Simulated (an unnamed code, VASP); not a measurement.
# One calculation of WC, two programs

The input INCAR:

```
SYSTEM = WC
PREC = Accurate ; ENCUT = 520
EDIFF = 1E-6 ; ISMEAR = 0
SIGMA = 0.15 ; LREAL = .FALSE.
LASPH = .TRUE. ; NELM = 80
ALGO = Normal ; ISIF = 2
LWAVE = .FALSE. ; LCHARG = .TRUE.
GGA = PE ; LELF = .TRUE.
LVHAR = .TRUE. ; NBANDS = 16
```

Contents of KPOINTS:

```
regular mesh
0
G
  18 18 16
  0 0 0
```

The input POSCAR:

```
WC
1.0
    2.9005014360      0.0000000000      0.0761381627
   -1.4502507180      2.5119079273     -0.0380690813
    0.0742612500      0.0000000000      2.8290000000
W C
1 1
Direct
    0.0000000000      0.0000000000      0.0000000000
    0.6666666667      0.3333333333      0.5000000000
```

Input for the unnamed code:

```yaml
crystal:
  lattice:
    - [2.900501436, 0.0, 0.0761381627]
    - [-1.450250718, 2.5119079273, -0.0380690813]
    - [0.07426125, 0.0, 2.829]
  atoms:
    - { symbol: W, position: [0.0, 0.0, 0.0] }
    - { symbol: C, position: [0.6666666667, 0.3333333333, 0.5] }
basis:
  ecutwfc: 420
kpoints:
  mp_grid: { grid: [18, 18, 16] }
hamiltonian:
  xc: pbe
scf:
  occupations: { method: gaussian, width: 0.15 }
output:
  forces: true
  stress: true
  eigenvalues: true
```

Change from the starting cell: strain +0.0525 x Voigt [0, 0, 0, 0, 1, 0], atoms carried along.

Alike in both runs: task single point; functional PBE; k mesh 18 × 18 × 16; occupations gaussian, width 0.15 eV; no spin polarisation.

```csv
,VASP,unnamed code
version,VASP 6.6.1,unnamed code
potentials or method,"VASP PAW PBE potentials, release 64 (W_sv, C)","scalar-relativistic, plane waves, PAW"
plane-wave cutoff (eV),520,420
valence electrons in the cell,18,18
```

VASP gave:

| Property | Result |
| --- | --- |
| gap on the k mesh at the Fermi level (eV) | none |
| pressure (GPa) | 10.8 |
| traceless stress, the component that is largest in VASP (GPa) | -16.82 |
| rms of the force components (eV/Å) | 0.050 |

Q: Which values does the unnamed code return?

A: gap on the k mesh at the Fermi level (eV): none; pressure (GPa): 9.7; traceless stress, the component that is largest in VASP (GPa): -16.75; rms of the force components (eV/Å): 0.049.

Atom by atom the forces differ by 0.000 eV/Å (rms over components). A gap of «none» marks a metal or a gap that the smearing closes.

Neither program's run includes spin-orbit coupling.

Time and hardware:

|  | unnamed code | VASP |
| --- | --- | --- |
| wall time | 34 s | not given |
| run on | 1 thread | 1 core |
| processor | Arm Neoverse V1 | Intel Xeon 8259CL |
| launch command | `dft run input.yaml --threads 1 --pin off --max-ram 2560MiB --backend cpu --events-out ev --progress --plain --runs-dir out` | `mpirun -np 1 vasp_std > vasp.out` |

Each run was timed once on a shared host, so it is rough. A run may also have computed things that aren't shown. The unnamed code was a development build. These times show the scale of the cost.
